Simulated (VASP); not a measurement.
Input of a VASP 6.6.1 run:

Contents of INCAR:

```
ALGO = Normal ; EDIFF = 1E-6
ENCUT = 500 ; GGA = CA
GGA_COMPAT = F ; ISIF = 2
ISMEAR = 0 ; LASPH = T
LCHARG = T ; LELF = T
LREAL = F ; LVHAR = T
LWAVE = F ; NBANDS = 16
NELM = 120 ; PREC = Accurate
SIGMA = 0.1
```

The input KPOINTS:

```
k-points
0
Gamma
  9 9 6
```

File POSCAR:

```
TiB2
1.0
    2.9951377451      0.0000000000      0.0000000000
   -1.4975688725      2.5938653751      0.0000000000
    0.0000000000      0.0000000000      3.1574986382
Ti B
1 2
Direct
    0.0000000000      0.0000000000      0.0000000000
    0.3333333333      0.6666666667      0.5000000000
    0.6666666667      0.3333333333      0.5000000000
```

Potentials or basis: VASP PAW LDA potentials, release 64 (Ti_sv, B).

Command:

```bash
$ cat potpaw_LDA.64/Ti_sv/POTCAR potpaw_LDA.64/B/POTCAR > POTCAR
$ mpirun -np 1 vasp_std > vasp.out
```

Q: Predict the band gap on the k mesh.

A: Zero (bands 9 and 10 overlap by 0.40 eV).

Q: Predict the pressure.

A: 0.5 GPa.

Time and hardware: a run of the LDA single point behind this (3 atoms in its input) took 12 s of wall time on one MPI rank of Intel Xeon 8481C. The host was shared, so the time is rough.
